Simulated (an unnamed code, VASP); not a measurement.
TePt2: VASP beside the unnamed code

INCAR

```
SYSTEM = TePt2
ALGO = Normal ; EDIFF = 1E-7
EDIFFG = -0.04 ; ENCUT = 500
GGA = PE ; GGA_COMPAT = .FALSE.
IBRION = 2 ; ISIF = 3
ISMEAR = 0 ; LASPH = .TRUE.
LCHARG = .FALSE. ; LREAL = .FALSE.
LWAVE = .FALSE. ; NELM = 120
NELMIN = 4 ; NSW = 90
PREC = Accurate ; SIGMA = 0.1
```

Contents of KPOINTS:

```
k-points
0
G
  4 4 4
  0 0 0
```

POSCAR

```
TePt2
1.0
    5.2298408288      0.0000000000      0.0000000000
    0.0000000000      5.2298408288      0.0000000000
    0.0000000000      0.0000000000      5.2298408288
Te Pt
2 4
Direct
    0.0000000000      0.0000000000      0.0000000000
    0.5000000000      0.5000000000      0.5000000000
    0.2500000000      0.2500000000      0.2500000000
    0.2500000000      0.7500000000      0.7500000000
    0.7500000000      0.7500000000      0.2500000000
    0.7500000000      0.2500000000      0.7500000000
```

Input for the unnamed code:

```yaml
crystal:
  lattice:
    - [5.2298408288, 0.0, 0.0]
    - [0.0, 5.2298408288, 0.0]
    - [0.0, 0.0, 5.2298408288]
  atoms:
    - { symbol: Te, position: [0.0, 0.0, 0.0] }
    - { symbol: Te, position: [0.5, 0.5, 0.5] }
    - { symbol: Pt, position: [0.25, 0.25, 0.25] }
    - { symbol: Pt, position: [0.25, 0.75, 0.75] }
    - { symbol: Pt, position: [0.75, 0.75, 0.25] }
    - { symbol: Pt, position: [0.75, 0.25, 0.75] }
basis:
  ecutwfc: 420
kpoints:
  mp_grid: { grid: [4, 4, 4] }
hamiltonian:
  xc: pbe
scf:
  occupations: { method: gaussian, width: 0.1 }
  lower_state_search: "off"
output:
  forces: true
  stress: true
  eigenvalues: true
relax:
  adjacent_minimum: "off"
  f_tol: 0.04
  max_steps: 70
  cell: { stress_tol: 0.4 }
```

Alike in both runs: task relaxation of cell and atoms; functional PBE; k mesh 4 × 4 × 4; occupations gaussian, width 0.1 eV; no spin polarisation.

```csv
,VASP,unnamed code
version,VASP 6.6.1,unnamed code
potentials or method,"VASP PAW PBE potentials, release 64 (Te, Pt), cutoff 500 eV","scalar-relativistic, plane waves, PAW"
valence electrons in the cell,52,104
```

```csv
,VASP,unnamed code,unnamed code less VASP
"gap on the k mesh at the Fermi level, each at its own relaxed structure (eV)",none,none,-
relaxed volume (Å³/atom),31.83,31.86,+0.028
relaxed length of the cell vector where the two differ most in proportion (Å),5.759,5.760,+0.0017
```

A gap of «none» marks a metal or a gap that the smearing closes. VASP's potentials hold 52 valence electrons a cell and the unnamed code's 104, so a difference there can come from the potentials and not from the codes.

Neither program's run includes spin-orbit coupling. Noted on VASP's run: the volume moved by over 15 %.

Run times:

- unnamed code: 29 s of wall time on 1 thread of an Intel Xeon 6975P-C (Granite Rapids), started by `dft run input.yaml --threads 1 --pin off --max-ram 2560MiB --backend cpu --events-out ev --progress --plain --runs-dir out`.

Each run was timed once on a shared host, so it is rough. The unnamed code's time covers its whole relaxation, of 8 steps. The unnamed code was a development build. These times show the scale of the cost.
